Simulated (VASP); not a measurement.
# PbS (Fm-3m) in VASP: settings compared

PbS is run at these levels: PBE-based screened hybrid with 5 % exact exchange, PBE; tasks: single point.

All numbers are computed with VASP 6.6.1; they aren't measurements. Logs are shortened: lines on timing, memory, paths and dates and some standing lists are left out, and cuts for length are marked.

### Step 1. The cell of the first run

It takes space group Fm-3m (No. 225, cubic). Conventional cell: a = 5.941 Å, b = 5.941 Å, c = 5.941 Å, α = 90.00°, β = 90.00°, γ = 90.00°. Pb (site symmetry m-3m) has 6 S at 2.97 Å within 3.9 Å. Within 3.9 Å of S (site symmetry m-3m) lie 6 Pb at 2.97 Å.

### Step 2. Single point, PBE-based screened hybrid with 5 % exact exchange

Input file POSCAR:

```
PbS
1.0
    0.0000000000      2.9705683269      2.9705683269
    2.9705683269      0.0000000000      2.9705683269
    2.9705683269      2.9705683269      0.0000000000
Pb S
1 1
Direct
    0.0000000000      0.0000000000      0.0000000000
    0.5000000000      0.5000000000      0.5000000000
```

Input file INCAR.step1:

```
PREC = Accurate ; ENCUT = 520
EDIFF = 1E-5 ; ISMEAR = 0
SIGMA = 0.01 ; LREAL = F
LASPH = T ; NELM = 80
ALGO = Normal ; ISIF = 2
LWAVE = T ; GGA = PE
NBANDS = 17
```

Input file INCAR.step2:

```
PREC = Accurate ; ENCUT = 520
EDIFF = 1E-7 ; ISMEAR = 0
SIGMA = 0.01 ; LREAL = F
LASPH = T ; NELM = 80
ALGO = Normal ; ISIF = 2
LWAVE = F ; LCHARG = T
GGA = PE ; LHFCALC = T
AEXX = 0.05 ; HFSCREEN = 0.5
PRECFOCK = Normal ; LELF = T
LVHAR = T ; ISTART = 1
NBANDS = 17
```

Input file KPOINTS:

```
regular mesh
0
Gamma
  4 4 4
```

Potentials or basis: VASP PAW PBE potentials, release 64 (Pb_d, S).

Run with:

```
$ cat potpaw_PBE.64/Pb_d/POTCAR potpaw_PBE.64/S/POTCAR > POTCAR
$ cp INCAR.step1 INCAR
$ mpirun -np 1 vasp_std > vasp.out
$ cp INCAR.step2 INCAR
$ mpirun -np 1 vasp_std > vasp.out
```

OUTCAR:

```text
PREC = Accurate
   ENCUT = 520
   EDIFF = 1E-7
   ISMEAR = 0
   LREAL = F
   LASPH = T
   NELM = 80
   ISIF = 2
   GGA = PE
   LHFCALC = T
   AEXX = 0.05
   HFSCREEN = 0.5
   PRECFOCK = Normal
   ISTART = 1

 ion  position               nearest neighbor table
   1  0.000  0.000  0.000-   2 2.97   2 2.97   2 2.97   2 2.97   2 2.97   2 2.97
   2  0.500  0.500  0.500-   1 2.97   1 2.97   1 2.97   1 2.97   1 2.97   1 2.97

  LATTYP: Found a face centered cubic cell.
 ALAT       =     5.9411366538

  Lattice vectors:

 A1 = (   0.0000000000,   2.9705683269,   2.9705683269)
 A2 = (   2.9705683269,   0.0000000000,   2.9705683269)
 A3 = (   2.9705683269,   2.9705683269,   0.0000000000)

Analysis of symmetry for initial positions (statically):
=====================================================================
 Subroutine PRICEL returns:
 Original cell was already a primitive cell.

 Routine SETGRP: Setting up the symmetry group for a
 face centered cubic supercell.

 Subroutine GETGRP returns: Found 48 space group operations
 (whereof 48 operations were pure point group operations)
 out of a pool of 48 trial point group operations.

The static configuration has the point symmetry O_h .

Analysis of symmetry for dynamics (positions and initial velocities):
=====================================================================
 Subroutine PRICEL returns:
 Original cell was already a primitive cell.

 Routine SETGRP: Setting up the symmetry group for a
 face centered cubic supercell.

 Subroutine GETGRP returns: Found 48 space group operations
 (whereof 48 operations were pure point group operations)
 out of a pool of 48 trial point group operations.

The dynamic configuration has the point symmetry O_h .

 Subroutine INISYM returns: Found 48 space group operations
 (whereof 48 operations are pure point group operations),
 and found     1 'primitive' translations

----------------------------------------------------------------------------------------

                                     Primitive cell

  volume of cell :      52.4262

  direct lattice vectors                    reciprocal lattice vectors
     0.000000000  2.970568327  2.970568327    -0.168317960  0.168317960  0.168317960
     2.970568327  0.000000000  2.970568327     0.168317960 -0.168317960  0.168317960
     2.970568327  2.970568327  0.000000000     0.168317960  0.168317960 -0.168317960

  length of vectors
     4.201018016  4.201018016  4.201018016     0.291535258  0.291535258  0.291535258

  position of ions in fractional coordinates (direct lattice)
     0.000000000  0.000000000  0.000000000
     0.500000000  0.500000000  0.500000000

  ion indices of the primitive-cell ions
   primitive index   ion index
                 1           1
                 2           2

----------------------------------------------------------------------------------------

 KPOINTS: regular mesh

Automatic generation of k-mesh.
 Grid dimensions read from file:
 generate k-points for:    4    4    4

 Generating k-lattice:

  Cartesian coordinates                     Fractional coordinates (reciprocal lattice)
    -0.042079490  0.042079490  0.042079490     0.250000000  0.000000000  0.000000000
     0.042079490 -0.042079490  0.042079490     0.000000000  0.250000000  0.000000000
     0.042079490  0.042079490 -0.042079490     0.000000000  0.000000000  0.250000000

  Length of vectors
     0.072883815  0.072883815  0.072883815

  Shift w.r.t. Gamma in fractional coordinates (k-lattice)
     0.000000000  0.000000000  0.000000000

 Subroutine IBZKPT returns following result:
 ===========================================

 Found      8 irreducible k-points:

 Following reciprocal coordinates:
            Coordinates               Weight
  0.000000  0.000000  0.000000      1.000000
  0.250000  0.000000  0.000000      8.000000
  0.500000  0.000000  0.000000      4.000000
  0.250000  0.250000  0.000000      6.000000
  0.500000  0.250000  0.000000     24.000000
 -0.250000  0.250000  0.000000     12.000000
  0.500000  0.500000  0.000000      3.000000
 -0.250000  0.500000  0.250000      6.000000
   k-points           NKPTS =      8   k-points in BZ     NKDIM =     64   number of bands    NBANDS=     17
   number of dos      NEDOS =    301   number of ions     NIONS =      2
   total plane-waves  NPLWV =  32768
   dimension x,y,z NGX =    32 NGY =   32 NGZ =   32
   dimension x,y,z NGXF=    64 NGYF=   64 NGZF=   64
   ions per type =               1   1
   NGX,Y,Z   is equivalent  to a cutoff of  12.66, 12.66, 12.66 a.u.
   NGXF,Y,Z  is equivalent  to a cutoff of  25.33, 25.33, 25.33 a.u.
 SYSTEM =  unknown system
   PREC   = accura    normal or accurate (medium, high low for compatibility)
   ISTART =      1    job   : 0-new  1-cont  2-samecut
   ICHARG =      0    charge: 1-file 2-atom 10-const
   ISPIN  =      1    spin polarized calculation?
   LNONCOLLINEAR =      F non collinear calculations
   LSORBIT =      F    spin-orbit coupling
   LASPH  =      T    aspherical Exc in radial PAW
   ENCUT  =  520.0 eV  38.22 Ry    6.18 a.u.   7.81  7.81  7.81*2*pi/ulx,y,z
   NELM   =     80;   NELMIN=  2; NELMDL=  0     # of ELM steps
   EDIFF  = 0.1E-06   stopping-criterion for ELM
   LREAL  =      F    real-space projection
   EDIFFG = 0.1E-05   stopping-criterion for IOM
   NSW    =      0    number of steps for IOM
   IBRION =     -1    ionic relax: 0-MD 1-quasi-New 2-CG
   NFREE  =      0    steps in history (QN), initial steepest desc. (CG)
   ISIF   =      2    stress and relaxation
   ISYM   =      3    0-nonsym 1-usesym 2-fastsym
   POTIM  = 0.5000    time-step for ionic-motion
   TEBEG  =    0.0;   TEEND  =   0.0 temperature during run
   PSTRESS=    0.0 pullay stress
   NELECT =      20.0000    total number of electrons
   NUPDOWN=      -1.0000    fix difference up-down
   EMIN   =  10.00;   EMAX   =-10.00  energy-range for DOS
   EFERMI =   0.00;   METHOD = LEGACY
   ISMEAR =     0;   SIGMA  =   0.01  broadening in eV -4-tet -1-fermi 0-gaus
   EFERMI_NEDOS =   21; number of points for ismear=-14 and -15
   IALGO  =     38    algorithm
   IMIX   =      1    mixing-type and parameters
     AMIX     =   0.40;   BMIX     =  1.00
     AMIX_MAG =   1.60;   BMIX_MAG =  1.00
  volume/ion in A,a.u.               =      26.21       176.89
  Fermi-wavevector in a.u.,A,eV,Ry     =   1.187322  2.243714 19.180598  1.409734
  Thomas-Fermi vector in A             =   2.323476
   LORBIT       =      0    0 simple, 1 ext, 2 COOP (PROOUT), +10 PAW based schemes
   GGA     = PE    functional components
   LHFCALC =     T    Hartree Fock is set to
   PRECFOCK=normal    Normal, Fast or Accurate (Low or Medium for compatibility)
   ENCUT4O =  -1.0   cutoff for four orbital integrals eV
   NKREDX  =     1    reduce k-point grid by
   NKREDY  =     1    reduce k-point grid by
   NKREDZ  =     1    reduce k-point grid by
   AEXX    =    0.0500 exact exchange contribution
   HFSCREEN=    0.5000 screening length (either q_TF or 0.3 A-1)
   HFSCREENC=   0.5000 screening length for correlation (either q_TF or 0.3 A-1)
   ENCUTFOCK=  -1.0 apply spherical cutoff to Coloumb kernel
   IVDW    =     0    specifies the selected vdW correction
   LEPSILON=     F    determine dielectric tensor
   LRPA    =     F    only Hartree local field effects (RPA)
 non-spin polarized calculation
 Gauss-broadening in eV      SIGMA  =   0.01
  energy-cutoff  :      520.00
  volume of cell :       52.43
 maximum number of plane-waves:      1428
  NGX = 24; NGY = 24; NGZ = 24

 number of electron      19.9999999 magnetization

 Free energy of the ion-electron system (eV)
  ---------------------------------------------------
  ext. energy  EPLUGINS =         0.00000000
  ---------------------------------------------------
  free energy    TOTEN  =        -8.90412600 eV

  energy without entropy =       -8.90412600  energy(sigma->0) =       -8.90412600

 E-fermi :   5.8306     XC(G=0):  -9.4146

 val. band max:        5.7292569016   @ k =   0.5000   0.0000   0.0000
 cond. band min:       6.1388794503   @ k =   0.5000   0.0000   0.0000
 fundamental gap:      0.4096225487
 Fermi energy:         5.8306246542

 k-point     1 :       0.0000    0.0000    0.0000
  band No.  band energies     occupation
      1     -11.3570      2.00000
      2     -11.3570      2.00000
      3     -11.3570      2.00000
      4     -11.3432      2.00000
      5     -11.3432      2.00000
      6      -8.0357      2.00000
[... 9 lines left out ...]
     16      12.5325      0.00000
     17      14.4599      0.00000

 k-point     2 :       0.2500    0.0000    0.0000
  band No.  band energies     occupation
      1     -11.3617      2.00000
      2     -11.3617      2.00000
      3     -11.3549      2.00000
      4     -11.3314      2.00000
      5     -11.3314      2.00000
      6      -7.5337      2.00000
[... 9 lines left out ...]
     16      13.7613      0.00000
     17      17.6900      0.00000

 k-point     3 :       0.5000    0.0000    0.0000
  band No.  band energies     occupation
      1     -11.3760      2.00000
      2     -11.3760      2.00000
      3     -11.3538      2.00000
      4     -11.3097      2.00000
      5     -11.3097      2.00000
      6      -6.8034      2.00000
[... 9 lines left out ...]
     16      15.9575      0.00000
     17      16.3638      0.00000

 k-point     4 :       0.2500    0.2500    0.0000
  band No.  band energies     occupation
      1     -11.4008      2.00000
      2     -11.3693      2.00000
      3     -11.3305      2.00000
      4     -11.3280      2.00000
      5     -11.3280      2.00000
      6      -7.3448      2.00000
[... 9 lines left out ...]
     16      15.8169      0.00000
     17      15.8184      0.00000

 k-point     5 :       0.5000    0.2500    0.0000
  band No.  band energies     occupation
      1     -11.4314      2.00000
      2     -11.3583      2.00000
      3     -11.3452      2.00000
      4     -11.3193      2.00000
      5     -11.3057      2.00000
      6      -6.6064      2.00000
[... 9 lines left out ...]
     16      16.5842      0.00000
     17      17.2473      0.00000

 k-point     6 :      -0.2500    0.2500    0.0000
  band No.  band energies     occupation
      1     -11.3910      2.00000
      2     -11.3597      2.00000
      3     -11.3430      2.00000
      4     -11.3265      2.00000
      5     -11.3258      2.00000
      6      -6.8668      2.00000
[... 9 lines left out ...]
     16      15.6656      0.00000
     17      16.5367      0.00000

 k-point     7 :       0.5000    0.5000    0.0000
  band No.  band energies     occupation
      1     -11.4957      2.00000
      2     -11.3817      2.00000
      3     -11.3180      2.00000
      4     -11.2976      2.00000
      5     -11.2976      2.00000
      6      -6.3743      2.00000
[... 9 lines left out ...]
     16      18.1081      0.00000
     17      18.1093      0.00000

 k-point     8 :      -0.2500    0.5000    0.2500
  band No.  band energies     occupation
      1     -11.4520      2.00000
      2     -11.3420      2.00000
      3     -11.3409      2.00000
      4     -11.3409      2.00000
      5     -11.2976      2.00000
      6      -6.3368      2.00000
[... 9 lines left out ...]
     16      17.8176      0.00000
     17      18.0983      0.00000

------------------------ aborting loop because EDIFF is reached ----------------------------------------

  FORCE on cell =-STRESS in cart. coord.  units (eV):
  Direction    XX          YY          ZZ          XY          YZ          ZX
  --------------------------------------------------------------------------------------
  -------------------------------------------------------------------------------------
  Total        0.5879987      0.5879987      0.5879987      0.0000000      0.0000000     -0.0000000
  in kB       17.9695947     17.9695947     17.9695947      0.0000000      0.0000000     -0.0000000
  external PRESSURE =      17.9695947 kB  Pullay stress =       0.0000000 kB

 VOLUME and BASIS-vectors are now :
 -----------------------------------------------------------------------------
  energy-cutoff  :      520.00
  volume of cell :       52.43
      direct lattice vectors                 reciprocal lattice vectors
     0.000000000  2.970568327  2.970568327    -0.168317960  0.168317960  0.168317960
     2.970568327  0.000000000  2.970568327     0.168317960 -0.168317960  0.168317960
     2.970568327  2.970568327  0.000000000     0.168317960  0.168317960 -0.168317960

 POSITION                                       TOTAL-FORCE (eV/Angst)
 -----------------------------------------------------------------------------------
      0.00000      0.00000      0.00000         0.000000      0.000000      0.000000
      2.97057      2.97057      2.97057         0.000000      0.000000     -0.000000
 -----------------------------------------------------------------------------------
    total drift:                               -0.000000     -0.000000     -0.000000

  FREE ENERGIE OF THE ION-ELECTRON SYSTEM (eV)
  ---------------------------------------------------
  free  energy   TOTEN  =        -8.9041259995 eV

  energy  without entropy=       -8.9041259995  energy(sigma->0) =       -8.90412600
```

Wall time 6.7 min (1 thread of Intel Xeon Platinum 8259CL at 2.50GHz (Skylake/Cascade Lake), shared host); peak memory 0.29 GiB.

What came out:

```
Free energy            : -8.9041 eV
Pressure               : 1.8 GPa
Band gap on the k mesh : 0.41 eV
```

Caveat: the k points lie up to 0.46 Å⁻¹ apart; the PAW data sets were made with another functional, which shifts forces and pressure a little; spin-orbit coupling is left out, which moves the levels of the heavy elements.

### Step 3. Single point, PBE

Input file INCAR:

```
SYSTEM = PbS
  PREC = Accurate
  ENCUT = 500
  EDIFF = 1E-6
  ISMEAR = 1
  SIGMA = 0.5
  LREAL = .False.
  LASPH = .True.
  NELM = 120
  ALGO = Normal
  ISIF = 2
  LWAVE = .False.
  LCHARG = .True.
  GGA = PE
  LELF = .True.
  LVHAR = .True.
  NBANDS = 17
  GGA_COMPAT = .False.
```

Input file KPOINTS:

```
Automatic mesh
0
Gamma
  6 6 6
  0 0 0
```

POSCAR is that of step 2.

Potentials or basis: VASP PAW PBE potentials, release 64 (Pb_d, S).

Run with:

```
$ cat potpaw_PBE.64/Pb_d/POTCAR potpaw_PBE.64/S/POTCAR > POTCAR
$ mpirun -np 1 vasp_std > vasp.out
```

OUTCAR:

```text
SYSTEM = PbS
   PREC = Accurate
   ENCUT = 500
   EDIFF = 1E-6
   ISMEAR = 1
   LREAL = .False.
   LASPH = .True.
   NELM = 120
   ISIF = 2
   GGA = PE

 ion  position               nearest neighbor table
   1  0.000  0.000  0.000-   2 2.97   2 2.97   2 2.97   2 2.97   2 2.97   2 2.97
   2  0.500  0.500  0.500-   1 2.97   1 2.97   1 2.97   1 2.97   1 2.97   1 2.97

  LATTYP: Found a face centered cubic cell.
 ALAT       =     5.9411366538

  Lattice vectors:

 A1 = (   0.0000000000,   2.9705683269,   2.9705683269)
 A2 = (   2.9705683269,   0.0000000000,   2.9705683269)
[... 496 lines left out ...]

  FORCE on cell =-STRESS in cart. coord.  units (eV):
  Direction    XX          YY          ZZ          XY          YZ          ZX
  --------------------------------------------------------------------------------------
  -------------------------------------------------------------------------------------
  Total        0.5649431      0.5649431      0.5649431     -0.0000000     -0.0000000      0.0000000
  in kB       17.2650033     17.2650033     17.2650033     -0.0000000     -0.0000000      0.0000000
  external PRESSURE =      17.2650033 kB  Pullay stress =       0.0000000 kB

 VOLUME and BASIS-vectors are now :
 -----------------------------------------------------------------------------
  energy-cutoff  :      500.00
  volume of cell :       52.43
      direct lattice vectors                 reciprocal lattice vectors
     0.000000000  2.970568327  2.970568327    -0.168317960  0.168317960  0.168317960
     2.970568327  0.000000000  2.970568327     0.168317960 -0.168317960  0.168317960
     2.970568327  2.970568327  0.000000000     0.168317960  0.168317960 -0.168317960

 POSITION                                       TOTAL-FORCE (eV/Angst)
 -----------------------------------------------------------------------------------
      0.00000      0.00000      0.00000        -0.000000      0.000000      0.000000
      2.97057      2.97057      2.97057         0.000000     -0.000000     -0.000000
 -----------------------------------------------------------------------------------
    total drift:                                0.000000     -0.000000     -0.000000

  FREE ENERGIE OF THE ION-ELECTRON SYSTEM (eV)
  ---------------------------------------------------
  free  energy   TOTEN  =        -8.7598128764 eV

  energy  without entropy=       -8.7679300231  energy(sigma->0) =       -8.76251859
```

Wall time 12 s (1 thread of Intel Xeon 8481C, shared host); peak memory 0.17 GiB.

What came out:

| Property | Result |
| --- | --- |
| Free energy | -8.7598 eV |
| Pressure | 1.7 GPa |
| Band gap on the k mesh | 0.38 eV |

Levels at points of the mesh, in eV from the valence-band top:
```csv
k point,band 6,band 7,band 8,band 9,band 10,band 11,band 12,band 13,band 14,band 15
"(0.00, 0.00, 0.00)",-13.55,-6.04,-2.14,-2.14,-2.14,5.21,5.21,5.21,6.75,6.75
"(0.50, 0.00, 0.00)",-12.32,-8.81,-1.76,-1.76,0.00,0.38,1.98,1.98,8.66,10.14
"(0.50, 0.50, 0.00)",-11.90,-7.19,-5.15,-3.40,-3.40,3.89,5.56,5.67,5.67,11.17
```

Caveat: spin-orbit coupling is left out, which moves the levels of the heavy elements. A k mesh can miss the band edges.
